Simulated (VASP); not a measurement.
The system is AgI.

```
I Ag
1.0
     4.62040    0.00000    0.00000
    -2.31020    4.00138    0.00000
     0.00000    0.00000    7.56980
I Ag
2 2
Direct
  0.33333 0.66667 0.50000
  0.66667 0.33333 0.00000
  0.33333 0.66667 0.13000
  0.66667 0.33333 0.63000
```

Base run:

* Program: VASP 6.6.1
* Functional: PBEsol
* Potentials or basis: VASP PAW PBE potentials, release 64 (I, Ag)
* Cutoff: 500 eV
* k mesh: 7 × 7 × 4
* Occupations: fermi-dirac, width 0.05 eV
* Spin: no spin polarisation

Its results: band gap on the k mesh 1.24 eV; pressure -1.3 GPa; largest force 0.072 eV/Å.

Question: The run is repeated on the same cell with these changes: functional from PBEsol to PBE. What comes out?

Answer: Band gap on the k mesh 1.38 eV; pressure 1.1 GPa; largest force 0.075 eV/Å.

PBE binds less tightly than PBEsol, so the same cell stands under more pressure.

Caveats: spin-orbit coupling is left out, which moves the levels of the heavy elements; the PAW data sets were made with another functional, which shifts forces and pressure a little (at least some runs).

Wall time of the runs with 4 atoms in the input: PBEsol single point, 79 s; PBE single point, 98 s. They ran on one MPI rank of Intel Xeon 8259CL. Launch command: `mpirun -np 1 vasp_std > vasp.out`. This isn't a like-for-like benchmark. The hosts were shared with other jobs, which can slow a run.
